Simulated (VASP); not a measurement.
Runs of VASP 6.6.1 on Al2Cu. The structure is that of space group I4/mcm (No. 140), or close to it. The cells are those of the table. 

```csv
level,cell,cutoff (eV),gap on the mesh (eV),pressure (GPa),largest force (eV/Å)
RPBE,"a = 4.798 Å, angles 104.6, 104.6, 119.8°, 6 atoms",600,none,12.0,0.04
PBE,"a = 4.835 Å, angles 105.2, 105.2, 118.3°, 6 atoms",600,none,(b),0.10
PBE,"a = 4.816 Å, angles 104.9, 104.9, 119.1°, 6 atoms",520,none,7.1,0.04
PBE,"a = 4.835 Å, angles 103.9, 103.9, 121.3°, 6 atoms",600,none,7.2,0.11
PBE,"a = 4.779 Å, angles 104.2, 104.2, 120.6°, 6 atoms",520,none,11.5,0.08
PBE,"a = 4.835 Å, angles 103.9, 103.9, 121.3°, 6 atoms",520,none,7.2,0.10
PBE,"a = 5.039 Å, angles 103.6, 103.6, 122.0°, 6 atoms",600,none,(a),0.05
PBE,"a = 4.798 Å, angles 104.6, 104.6, 119.8°, 6 atoms",520,none,9.4,0.02
```

Alike in all rows: task single point; potentials or basis VASP PAW PBE potentials, release 64 (Al, Cu); no spin polarisation; k mesh 12 × 12 × 12; smearing gaussian 0.15 eV.

**Question.** Fill in the values left out.

**Answer.** (a) -4.9; (b) 5.6.

Caveats: the cell stands under pressure (at least some runs); the PAW data sets were made with another functional, which shifts forces and pressure a little (at least some runs); the stress differs along the axes, from 2 to 8 GPa (at least some runs); the cell stands under tension (at least some runs).

A gap of «none» marks levels without a gap at the run's occupations.

Wall time of the runs with 6 atoms in the input: RPBE single point, 9.9 min; PBE single point (7 runs), 11 to 14 min each. They ran on one MPI rank of Intel Xeon 8259CL or virtual AMD Turin. Launch command: `mpirun -np 1 vasp_std > vasp.out`. This isn't a like-for-like benchmark. The hosts were shared, so the times are rough.
